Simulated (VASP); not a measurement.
Here is a VASP 6.6.1 calculation.

Contents of INCAR:

```
SYSTEM = Be3Cl
PREC     = Accurate       ! precision mode
ENCUT    = 600            ! plane-wave cutoff, eV
EDIFF    = 1E-6           ! SCF threshold, eV
ISMEAR   = 0              ! smearing method
SIGMA    = 0.2            ! smearing width, eV
LREAL    = .FALSE.        ! projectors in reciprocal space
LASPH    = .TRUE.         ! aspherical terms in the spheres
NELM     = 120            ! most SCF steps
ALGO     = Normal         ! electronic algorithm
ISIF     = 2              ! what is computed and relaxed
LWAVE    = .FALSE.        ! write WAVECAR
LCHARG   = .FALSE.        ! write CHGCAR
GGA      = PE             ! functional
NBANDS   = 14             ! bands
GGA_COMPAT= .FALSE.
```

The input KPOINTS:

```
Automatic mesh
0
G
  6 6 6
  0 0 0
```

Contents of POSCAR:

```
Be3Cl
1.0
    0.0000000000      2.9288225617      2.9288225617
    2.9288225617      0.0000000000      2.9288225617
    2.9288225617      2.9288225617      0.0000000000
Be Cl
3 1
Direct
    0.5000000000      0.5000000000      0.5000000000
    0.7500000000      0.7500000000      0.7500000000
    0.2500000000      0.2500000000      0.2500000000
    0.0000000000      0.0000000000      0.0000000000
```

Potentials or basis: VASP PAW PBE potentials, release 64 (Be, Cl).

Run with:

```bash
$ cat potpaw_PBE.64/Be/POTCAR potpaw_PBE.64/Cl/POTCAR > POTCAR
$ mpirun -np 1 vasp_std > vasp.out
```

Question: What does it give for the band gap on the k mesh?

Answer: Zero (an odd number of electrons rules out a gap without spin polarisation).

Question: Predict the pressure.

Answer: 0.5 GPa.

Timing: the PBE single point behind this (4 atoms in its input) took 12 s (wall time) on one MPI rank of Intel Xeon 8481C. The host was shared with other jobs.
